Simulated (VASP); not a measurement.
# P (Im-3m) in VASP: further runs

Aim: see how the results for P move with the level of theory and the settings. Levels: LDA, PBE, PBEsol. Tasks: single point.

Everything below comes from runs of VASP 6.6.1. Logs are shortened: lines on timing, memory, paths and dates and some standing lists are left out, and cuts for length are marked.

### 1 The cell of the first run

It takes space group Im-3m (No. 229, cubic). Conventional cell: a = 3.055 Å, b = 3.055 Å, c = 3.055 Å, α = 90.00°, β = 90.00°, γ = 90.00°. Within 3.5 Å of P (site symmetry m-3m) lie 14 P at 2.65 to 3.06 Å.

This isn't the form of P at room conditions, which is orthorhombic.

### 2 Single point, LDA

INCAR reads:

```
ALGO = Normal
EDIFF = 1E-6
ENCUT = 500
GGA_COMPAT = F
ISIF = 2
ISMEAR = -1
LASPH = T
LCHARG = T
LELF = T
LREAL = F
LVHAR = T
LWAVE = F
NBANDS = 8
NELM = 120
PREC = Accurate
SIGMA = 0.03
```

KPOINTS reads:

```
k-points
0
Gamma
  24 24 24
```

POSCAR reads:

```
P
1.0
   -1.5275947217      1.5275947217      1.5275947217
    1.5275947217     -1.5275947217      1.5275947217
    1.5275947217      1.5275947217     -1.5275947217
P
1
Direct
    0.0000000000      0.0000000000      0.0000000000
```

Potentials or basis: VASP PAW LDA potentials, release 64 (P).

Run with:

```
> cat potpaw_LDA.64/P/POTCAR > POTCAR
> mpirun -np 1 vasp_std > vasp.out
```

OUTCAR:

```text
EDIFF = 1E-6
   ENCUT = 500
   ISIF = 2
   ISMEAR = -1
   LASPH = T
   LREAL = F
   NELM = 120
   PREC = Accurate

 ion  position               nearest neighbor table
   1  0.000  0.000  0.000-

  LATTYP: Found a body centered cubic cell.
 ALAT       =     3.0551894434

  Lattice vectors:

 A1 = (  -1.5275947217,   1.5275947217,   1.5275947217)
 A2 = (   1.5275947217,  -1.5275947217,   1.5275947217)
 A3 = (   1.5275947217,   1.5275947217,  -1.5275947217)

Analysis of symmetry for initial positions (statically):
=====================================================================
 Subroutine PRICEL returns:
 Original cell was already a primitive cell.

 Routine SETGRP: Setting up the symmetry group for a
 body centered cubic supercell.

 Subroutine GETGRP returns: Found 48 space group operations
 (whereof 48 operations were pure point group operations)
 out of a pool of 48 trial point group operations.

The static configuration has the point symmetry O_h .

Analysis of symmetry for dynamics (positions and initial velocities):
=====================================================================
 Subroutine PRICEL returns:
 Original cell was already a primitive cell.

 Routine SETGRP: Setting up the symmetry group for a
 body centered cubic supercell.

 Subroutine GETGRP returns: Found 48 space group operations
 (whereof 48 operations were pure point group operations)
 out of a pool of 48 trial point group operations.

The dynamic configuration has the point symmetry O_h .

 Subroutine INISYM returns: Found 48 space group operations
 (whereof 48 operations are pure point group operations),
 and found     1 'primitive' translations

----------------------------------------------------------------------------------------

                                     Primitive cell

  volume of cell :      14.2588

  direct lattice vectors                    reciprocal lattice vectors
    -1.527594722  1.527594722  1.527594722     0.000000000  0.327311945  0.327311945
     1.527594722 -1.527594722  1.527594722     0.327311945  0.000000000  0.327311945
     1.527594722  1.527594722 -1.527594722     0.327311945  0.327311945  0.000000000

  length of vectors
     2.645871671  2.645871671  2.645871671     0.462888992  0.462888992  0.462888992

  position of ions in fractional coordinates (direct lattice)
     0.000000000  0.000000000  0.000000000

  ion indices of the primitive-cell ions
   primitive index   ion index
                 1           1

----------------------------------------------------------------------------------------

 KPOINTS: k-points

Automatic generation of k-mesh.
 Grid dimensions read from file:
 generate k-points for:   24   24   24

 Generating k-lattice:

  Cartesian coordinates                     Fractional coordinates (reciprocal lattice)
     0.000000000  0.013637998  0.013637998     0.041666667  0.000000000  0.000000000
     0.013637998  0.000000000  0.013637998     0.000000000  0.041666667  0.000000000
     0.013637998  0.013637998  0.000000000     0.000000000  0.000000000  0.041666667

  Length of vectors
     0.019287041  0.019287041  0.019287041

  Shift w.r.t. Gamma in fractional coordinates (k-lattice)
     0.000000000  0.000000000  0.000000000

 Subroutine IBZKPT returns following result:
 ===========================================

 Found    413 irreducible k-points:

 Following reciprocal coordinates:
            Coordinates               Weight
  0.000000  0.000000  0.000000      1.000000
  0.041667  0.000000  0.000000     12.000000
  0.083333  0.000000  0.000000     12.000000
  0.125000  0.000000  0.000000     12.000000
  0.166667  0.000000  0.000000     12.000000
  0.208333  0.000000  0.000000     12.000000
[... 16 lines left out ...]
  0.416667  0.041667  0.000000     48.000000
  0.458333  0.041667  0.000000     48.000000
 [... further k-points ...]
   k-points           NKPTS =    413   k-points in BZ     NKDIM =    413   number of bands    NBANDS=      8
   number of dos      NEDOS =    301   number of ions     NIONS =      1
   total plane-waves  NPLWV =   8000
   dimension x,y,z NGX =    20 NGY =   20 NGZ =   20
   dimension x,y,z NGXF=    40 NGYF=   40 NGZF=   40
   ions per type =               1
   NGX,Y,Z   is equivalent  to a cutoff of  12.57, 12.57, 12.57 a.u.
   NGXF,Y,Z  is equivalent  to a cutoff of  25.13, 25.13, 25.13 a.u.
 SYSTEM =  unknown system
   PREC   = accura    normal or accurate (medium, high low for compatibility)
   ISTART =      0    job   : 0-new  1-cont  2-samecut
   ICHARG =      2    charge: 1-file 2-atom 10-const
   ISPIN  =      1    spin polarized calculation?
   LNONCOLLINEAR =      F non collinear calculations
   LSORBIT =      F    spin-orbit coupling
   LASPH  =      T    aspherical Exc in radial PAW
   ENCUT  =  500.0 eV  36.75 Ry    6.06 a.u.   4.82  4.82  4.82*2*pi/ulx,y,z
   NELM   =    120;   NELMIN=  2; NELMDL= -5     # of ELM steps
   EDIFF  = 0.1E-05   stopping-criterion for ELM
   LREAL  =      F    real-space projection
   EDIFFG = 0.1E-04   stopping-criterion for IOM
   NSW    =      0    number of steps for IOM
   IBRION =     -1    ionic relax: 0-MD 1-quasi-New 2-CG
   NFREE  =      0    steps in history (QN), initial steepest desc. (CG)
   ISIF   =      2    stress and relaxation
   ISYM   =      2    0-nonsym 1-usesym 2-fastsym
   POTIM  = 0.5000    time-step for ionic-motion
   TEBEG  =    0.0;   TEEND  =   0.0 temperature during run
   PSTRESS=    0.0 pullay stress
   NELECT =       5.0000    total number of electrons
   NUPDOWN=      -1.0000    fix difference up-down
   EMIN   =  10.00;   EMAX   =-10.00  energy-range for DOS
   EFERMI =   0.00;   METHOD = LEGACY
   ISMEAR =    -1;   SIGMA  =   0.03  broadening in eV -4-tet -1-fermi 0-gaus
   EFERMI_NEDOS =   21; number of points for ismear=-14 and -15
   IALGO  =     38    algorithm
   IMIX   =      4    mixing-type and parameters
     AMIX     =   0.40;   BMIX     =  1.00
     AMIX_MAG =   1.60;   BMIX_MAG =  1.00
  volume/ion in A,a.u.               =      14.26        96.22
  Fermi-wavevector in a.u.,A,eV,Ry     =   1.154436  2.181569 18.132803  1.332723
  Thomas-Fermi vector in A             =   2.291073
   LORBIT       =      0    0 simple, 1 ext, 2 COOP (PROOUT), +10 PAW based schemes
   GGA     = CA    functional components
   LHFCALC =     F    Hartree Fock is set to
   AEXX    =    0.0000 exact exchange contribution
   IVDW    =     0    specifies the selected vdW correction
   LEPSILON=     F    determine dielectric tensor
   LRPA    =     F    only Hartree local field effects (RPA)
 non-spin polarized calculation
  energy-cutoff  :      500.00
  volume of cell :       14.26
 maximum number of plane-waves:       372
   NGX =  9   NGY =  9   NGZ =  9

 number of electron       5.0000002 magnetization

 Free energy of the ion-electron system (eV)
  ---------------------------------------------------
  ext. energy  EPLUGINS =         0.00000000
  ---------------------------------------------------
  free energy    TOTEN  =        -5.46630505 eV

  energy without entropy =       -5.46469615  energy(sigma->0) =       -5.46550060

 E-fermi :   9.8560     XC(G=0): -11.6293

 val. band max:        9.8457202360   @ k =  -0.2083   0.3750   0.0417
 cond. band min:       9.8576027652   @ k =  -0.2917   0.3750   0.1250
 fundamental gap:      0.0118825292
 Fermi energy:         9.8560020117

 k-point     1 :       0.0000    0.0000    0.0000
  band No.  band energies     occupation
      1      -6.4559      2.00000
      2      16.9676      0.00000
      3      16.9676      0.00000
      4      16.9676      0.00000
      5      21.9325      0.00000
      6      21.9325      0.00000
      7      21.9325      0.00000
      8      25.8387      0.00000

 k-point     2 :       0.0417    0.0000    0.0000
  band No.  band energies     occupation
      1      -6.4038      2.00000
      2      16.6161      0.00000
      3      16.7670      0.00000
      4      16.9347      0.00000
      5      21.7760      0.00000
      6      22.0054      0.00000
      7      22.2245      0.00000
      8      25.4416      0.00000

 k-point     3 :       0.0833    0.0000    0.0000
  band No.  band energies     occupation
      1      -6.2477      2.00000
      2      15.6863      0.00000
      3      16.2725      0.00000
      4      16.8377      0.00000
      5      21.3605      0.00000
      6      22.0472      0.00000
      7      22.9925      0.00000
      8      24.8347      0.00000

 k-point     4 :       0.1250    0.0000    0.0000
  band No.  band energies     occupation
      1      -5.9879      2.00000
      2      14.3975      0.00000
      3      15.6555      0.00000
      4      16.6830      0.00000
      5      20.7960      0.00000
      6      21.7585      0.00000
      7      24.0635      0.00000
      8      24.6407      0.00000

 k-point     5 :       0.1667    0.0000    0.0000
  band No.  band energies     occupation
      1      -5.6251      2.00000
      2      12.9146      0.00000
      3      15.0214      0.00000
      4      16.4814      0.00000
      5      20.1777      0.00000
      6      21.1760      0.00000
      7      24.8828      0.00000
      8      25.3285      0.00000

 k-point     6 :       0.2083    0.0000    0.0000
  band No.  band energies     occupation
      1      -5.1604      2.00000
      2      11.3425      0.00000
      3      14.4216      0.00000
      4      16.2487      0.00000
      5      19.5674      0.00000
      6      20.5222      0.00000
      7      25.3453      0.00000
      8      25.6571      0.00000

 k-point     7 :       0.2500    0.0000    0.0000
  band No.  band energies     occupation
      1      -4.5955      2.00000
      2       9.7474      1.94785
      3      13.8811      0.00000
      4      16.0032      0.00000
      5      19.0018      0.00000
      6      19.9083      0.00000
      7      25.9175      0.00000
      8      25.9245      0.00000

 k-point     8 :       0.2917    0.0000    0.0000
  band No.  band energies     occupation
      1      -3.9326      2.00000
      2       8.1719      2.00000
      3      13.4129      0.00000
      4      15.7632      0.00000
      5      18.5025      0.00000
      6      19.3718      0.00000
      7      26.3288      0.00000
      8      26.5579      0.00000

 k-point     9 :       0.3333    0.0000    0.0000
  band No.  band energies     occupation
      1      -3.1762      2.00000
      2       6.6454      2.00000
      3      13.0240      0.00000
      4      15.5452      0.00000
      5      18.0824      0.00000
      6      18.9259      0.00000
      7      26.8592      0.00000
      8      27.2415      0.00000

 k-point    10 :       0.3750    0.0000    0.0000
  band No.  band energies     occupation
      1      -2.3344      2.00000
      2       5.1924      2.00000
      3      12.7186      0.00000
      4      15.3625      0.00000
      5      17.7497      0.00000
      6      18.5760      0.00000
      7      27.4993      0.00000
      8      27.9366      0.00000
[... 78 lines left out ...]
 k-point    18 :       0.2083    0.0417    0.0000
  band No.  band energies     occupation
      1      -4.8518      2.00000
      2      10.5561      0.00000
      3      13.9307      0.00000
      4      15.8357      0.00000
      5      19.5384      0.00000
      6      20.4322      0.00000
      7      24.9513      0.00000
      8      26.4511      0.00000

 k-point    19 :       0.2500    0.0417   -0.0000
  band No.  band energies     occupation
      1      -4.2377      2.00000
      2       8.9771      2.00000
      3      13.4068      0.00000
      4      15.5522      0.00000
      5      19.0484      0.00000
      6      19.8985      0.00000
      7      25.3840      0.00000
      8      26.9816      0.00000

 k-point    20 :       0.2917    0.0417    0.0000
  band No.  band energies     occupation
      1      -3.5277      2.00000
      2       7.4290      2.00000
      3      12.9652      0.00000
      4      15.2856      0.00000
      5      18.6229      0.00000
      6      19.4434      0.00000
      7      25.9065      0.00000
      8      27.5858      0.00000

 k-point    21 :       0.3333    0.0417    0.0000
  band No.  band energies     occupation
      1      -2.7274      2.00000
      2       5.9398      2.00000
      3      12.6090      0.00000
      4      15.0532      0.00000
      5      18.2724      0.00000
      6      19.0753      0.00000
      7      26.5226      0.00000
      8      28.2258      0.00000

 k-point    22 :       0.3750    0.0417   -0.0000
  band No.  band energies     occupation
      1      -1.8497      2.00000
      2       4.5361      2.00000
      3      12.3405      0.00000
      4      14.8683      0.00000
      5      18.0041      0.00000
      6      18.7975      0.00000
      7      27.2219      0.00000
      8      28.8313      0.00000

 k-point    23 :       0.4167    0.0417    0.0000
  band No.  band energies     occupation
      1      -0.9320      2.00000
      2       3.2637      2.00000
      3      12.1609      0.00000
      4      14.7402      0.00000
      5      17.8228      0.00000
      6      18.6116      0.00000
      7      27.9742      0.00000
      8      29.2531      0.00000

 k-point    24 :       0.4583    0.0417    0.0000
  band No.  band energies     occupation
      1      -0.1416      2.00000
      2       2.2948      2.00000
      3      12.0709      0.00000
      4      14.6748      0.00000
      5      17.7315      0.00000
      6      18.5184      0.00000
      7      28.6980      0.00000
      8      29.2396      0.00000

 [... further k-points ...]

------------------------ aborting loop because EDIFF is reached ----------------------------------------

  FORCE on cell =-STRESS in cart. coord.  units (eV):
  Direction    XX          YY          ZZ          XY          YZ          ZX
  --------------------------------------------------------------------------------------
  -------------------------------------------------------------------------------------
  Total       -0.4542363     -0.4542363     -0.4542363      0.0000000      0.0000000      0.0000000
  in kB      -51.0396817    -51.0396817    -51.0396817      0.0000000      0.0000000      0.0000000
  external PRESSURE =     -51.0396817 kB  Pullay stress =       0.0000000 kB

 VOLUME and BASIS-vectors are now :
 -----------------------------------------------------------------------------
  energy-cutoff  :      500.00
  volume of cell :       14.26
      direct lattice vectors                 reciprocal lattice vectors
    -1.527594722  1.527594722  1.527594722     0.000000000  0.327311945  0.327311945
     1.527594722 -1.527594722  1.527594722     0.327311945  0.000000000  0.327311945
     1.527594722  1.527594722 -1.527594722     0.327311945  0.327311945  0.000000000

 POSITION                                       TOTAL-FORCE (eV/Angst)
 -----------------------------------------------------------------------------------
      0.00000      0.00000      0.00000        -0.000000      0.000000      0.000000
 -----------------------------------------------------------------------------------
    total drift:                                0.000000      0.000000      0.000000

  FREE ENERGIE OF THE ION-ELECTRON SYSTEM (eV)
  ---------------------------------------------------
  free  energy   TOTEN  =        -5.4663050536 eV

  energy  without entropy=       -5.4646961549  energy(sigma->0) =       -5.46550060
```

Run time: 16 s. Hardware: 1 thread of Intel Xeon (Emerald Rapids), shared host; peak memory 0.14 GiB.

What came out:

```
Free energy            : -5.4663 eV
Pressure               : -5.1 GPa
Band gap on the k mesh : zero (an odd number of electrons rules out a gap without spin polarisation)
```

Levels at points of the mesh, in eV from the Fermi level:
```csv
k point,band 1,band 2,band 3,band 4,band 5,band 6
"(0.00, 0.00, 0.00)",-16.31,7.11,7.11,7.11,12.08,12.08
"(0.50, 0.00, 0.00)",-9.88,-7.77,2.47,5.26,7.46,8.27
"(0.50, 0.50, 0.50)",-4.16,-2.54,-2.54,-2.54,2.49,2.49
```

Caveat: the cell stands under tension; an odd number of electrons without spin polarisation forces a metal; a magnetic or distorted state may lie lower.

### 3 Single point, PBE

INCAR reads:

```
ALGO = Normal
EDIFF = 1E-6
ENCUT = 500
GGA = PE
GGA_COMPAT = False
ISIF = 2
ISMEAR = -1
LASPH = True
LCHARG = False
LREAL = False
LWAVE = False
NBANDS = 8
NELM = 120
PREC = Accurate
SIGMA = 0.03
```

KPOINTS reads:

```
k-points
0
Gamma
  16 16 16
```

POSCAR is that of step 2.

Potentials or basis: VASP PAW PBE potentials, release 64 (P).

Run with:

```
> cat potpaw_PBE.64/P/POTCAR > POTCAR
> mpirun -np 1 vasp_std > vasp.out
```

It took 8.7 s on 1 thread of Intel Xeon 8481C, shared host; peak memory 0.13 GiB.

The run converged. Its results:

| Item | Value |
| --- | --- |
| Free energy | -4.6803 eV |
| Pressure | -0.2 GPa |
| Band gap on the k mesh | zero (an odd number of electrons rules out a gap without spin polarisation) |

Levels at points of the mesh, in eV from the Fermi level:
| k point | band 1 | band 2 | band 3 | band 4 | band 5 | band 6 | band 7 |
| --- | --- | --- | --- | --- | --- | --- | --- |
| (0.00, 0.00, 0.00) | -16.41 | 7.17 | 7.17 | 7.17 | 12.01 | 12.01 | 12.01 |
| (0.50, 0.00, 0.00) | -9.96 | -7.83 | 2.46 | 5.28 | 7.38 | 8.24 | 19.42 |
| (0.50, 0.50, 0.50) | -4.19 | -2.59 | -2.59 | -2.59 | 2.44 | 2.44 | 23.57 |

Caveat: an odd number of electrons without spin polarisation forces a metal; a magnetic or distorted state may lie lower.

[end of part 1 of 2]

The gap in the log of VASP goes by the Fermi energy; the results here count the filled bands.